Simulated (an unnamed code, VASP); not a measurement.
## C: VASP beside the unnamed code

File INCAR:

```
SYSTEM = C
ALGO = Fast ; EDIFF = 1E-7
ENCUT = 520 ; GGA = PE
ISIF = 2 ; ISMEAR = 0
LASPH = .True. ; LCHARG = .False.
LREAL = .False. ; LWAVE = .False.
NBANDS = 16 ; NELM = 60
PREC = Accurate ; SIGMA = 0.15
```

KPOINTS

```
k-points
0
Gamma
  18 18 6
  0 0 0
```

File POSCAR:

```
C
1.0
    1.2620124491     -2.1858142842      0.0000000000
    1.2620124491      2.1858142842      0.0000000000
    0.0000000000      0.0000000000      8.7070207245
C
4
Direct
    0.0833329406      0.9166670594      0.7503043452
    0.5833329406      0.4166670594      0.2496956548
    0.9166670594      0.0833329406      0.2496956548
    0.4166670594      0.5833329406      0.7503043452
```

Input for the unnamed code:

```yaml
crystal:
  lattice:
    - [1.2620124491, -2.1858142842, 0.0]
    - [1.2620124491, 2.1858142842, 0.0]
    - [0.0, 0.0, 8.7070207245]
  atoms:
    - { symbol: C, position: [0.0833329406, 0.9166670594, 0.7503043452] }
    - { symbol: C, position: [0.5833329406, 0.4166670594, 0.2496956548] }
    - { symbol: C, position: [0.9166670594, 0.0833329406, 0.2496956548] }
    - { symbol: C, position: [0.4166670594, 0.5833329406, 0.7503043452] }
basis:
  ecutwfc: 520.0
kpoints:
  mp_grid: { grid: [18, 18, 6] }
hamiltonian:
  xc: pbe
  pseudopotentials: { kind: paw, paw: { folder: soft_1 } }
scf:
  occupations: { method: gaussian, width: 0.15 }
output:
  forces: true
  stress: true
  eigenvalues: true
```

Change from the starting cell: normal strain along x +0.0233, normal strain along y +0.0233.

Alike in both runs: task single point; functional PBE; k mesh 18 × 18 × 6; occupations gaussian, width 0.15 eV; no spin polarisation.

|  | VASP | unnamed code |
| --- | --- | --- |
| version | VASP 6.6.1 | unnamed code |
| potentials or method | VASP PAW PBE potentials, release 64 (C) | scalar-relativistic, plane waves, PAW |
| plane-wave cutoff (eV) | 520 | 520 |
| valence electrons in the cell | 16 | 16 |

|  | VASP | unnamed code | unnamed code less VASP |
| --- | --- | --- | --- |
| gap on the k mesh at the Fermi level (eV) | none | none | - |
| least direct gap on the mesh (eV) | 0.00 | 0.00 | 0.000 |
| pressure (GPa) | -12.9 | -13.2 | -0.30 |
| traceless stress, the component that is largest in VASP (GPa) | 12.89 | 13.26 | +0.363 |

A gap of «none» marks a metal or a gap that the smearing closes. The functional is the same, so the differences come from potentials, cutoffs and numerics.

A gap of «none» marks a metal or a gap under the smearing width.

Time and hardware:

- unnamed code: 10 s of wall time on 2 threads of an Arm Neoverse V1, started by `dft run input.yaml --threads 2 --pin off --max-ram 4096MiB --backend cpu --events-out ev --progress --plain --runs-dir out`.

Each time is that of a single run on a host shared with other jobs, which can slow it. A time includes anything else that the run computed. The unnamed code was a development build. These times show the scale of the cost.
